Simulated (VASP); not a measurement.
Input of a VASP 6.6.1 run:

INCAR

```
SYSTEM = CuO
PREC     = Accurate       ! precision mode
ENCUT    = 520            ! plane-wave cutoff, eV
EDIFF    = 1E-6           ! SCF threshold, eV
ISMEAR   = 1              ! smearing method
SIGMA    = 0.05           ! smearing width, eV
LREAL    = .False.        ! projectors in reciprocal space
LASPH    = .True.         ! aspherical terms in the spheres
NELM     = 60             ! most SCF steps
ALGO     = Normal         ! electronic algorithm
ISIF     = 2              ! what is computed and relaxed
LWAVE    = .False.        ! write WAVECAR
LCHARG   = .True.         ! write CHGCAR
GGA      = PE             ! functional
LELF     = .True.         ! ELF
LVHAR    = .True.       
NBANDS   = 16             ! bands
```

Contents of KPOINTS:

```
regular mesh
0
Gamma
  16 16 16
  0 0 0
```

Contents of POSCAR:

```
CuO
1.0
    0.0000000000      2.1046977354      2.1046977354
    2.1046977354      0.0000000000      2.1046977354
    2.1046977354      2.1046977354      0.0000000000
Cu O
1 1
Direct
    0.0000000000      0.0000000000      0.0000000000
    0.5000000000      0.5000000000      0.5000000000
```

Potentials or basis: VASP PAW PBE potentials, release 64 (Cu, O).

The run is started by

```sh
$ cat potpaw_PBE.64/Cu/POTCAR potpaw_PBE.64/O/POTCAR > POTCAR
$ mpirun -np 1 vasp_std > vasp.out
```

(1) What does it give for the pressure?

Answers

(1) 4.9 GPa.

Caveat: an odd number of electrons without spin polarisation forces a metal; a magnetic or distorted state may lie lower.

The PBE single point behind this (2 atoms in its input) took 69 s on one MPI rank of Intel Xeon 8259CL. The host was shared with other jobs.
